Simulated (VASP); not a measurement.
Here is a VASP 6.6.1 calculation.

Contents of POSCAR:

```
Bi
1.0
    5.6460260353      0.0000000000      0.0000000000
   -2.8230130177      4.8896019770      0.0000000000
    0.0000000000      0.0000000000      3.4610139597
Bi
3
Direct
    0.0000000000      0.0000000000      0.0000000000
    0.3333333333      0.6666666667      0.5000000000
    0.6666666667      0.3333333333      0.5000000000
```

Contents of INCAR.step1:

```
PREC = Accurate ; ENCUT = 550
ISMEAR = -1 ; SIGMA = 0.1
LREAL = False ; LASPH = True
NELM = 120 ; GGA = PE
ALGO = Normal ; EDIFF = 1E-5
LWAVE = True ; LCHARG = False
GGA_COMPAT = False ; IBRION = 2
ISIF = 3 ; EDIFFG = -0.005
NELMIN = 4 ; NSW = 100
```

File INCAR.step2:

```
PREC = Accurate ; ENCUT = 550
EDIFF = 1E-7 ; ISMEAR = -1
SIGMA = 0.1 ; LREAL = False
LASPH = True ; NELM = 120
ALGO = Normal ; ISIF = 3
LWAVE = False ; LCHARG = False
METAGGA = R2SCAN ; LMIXTAU = True
IBRION = 2 ; NSW = 80
EDIFFG = -0.01 ; ISTART = 1
GGA_COMPAT = False ; NELMIN = 4
```

File KPOINTS:

```
regular mesh
0
Gamma
  7 7 9
```

Potentials or basis: VASP PAW PBE potentials, release 64 (Bi_d).

Command:

```bash
$ cat potpaw_PBE.64/Bi_d/POTCAR > POTCAR
$ cp INCAR.step1 INCAR
$ mpirun -np 1 vasp_std > vasp.out
$ cp INCAR.step2 INCAR
$ mpirun -np 1 vasp_std > vasp.out
```

(1) Predict the relaxed volume.

(2) Predict the relaxed cell.

Answers

(1) 31.51 Å³/atom.

(2) a = 5.705 Å, b = 5.705 Å, c = 3.353 Å, α = 90.00°, β = 90.00°, γ = 120.00°.

Caveat: the PAW data sets were made with another functional, which shifts forces and pressure a little.

Cost: the r2SCAN cell relaxation behind this (3 atoms in its input) took 68 min of wall time on one MPI rank of Intel Xeon Platinum 8259CL (Skylake/Cascade Lake). The host was shared with other jobs.
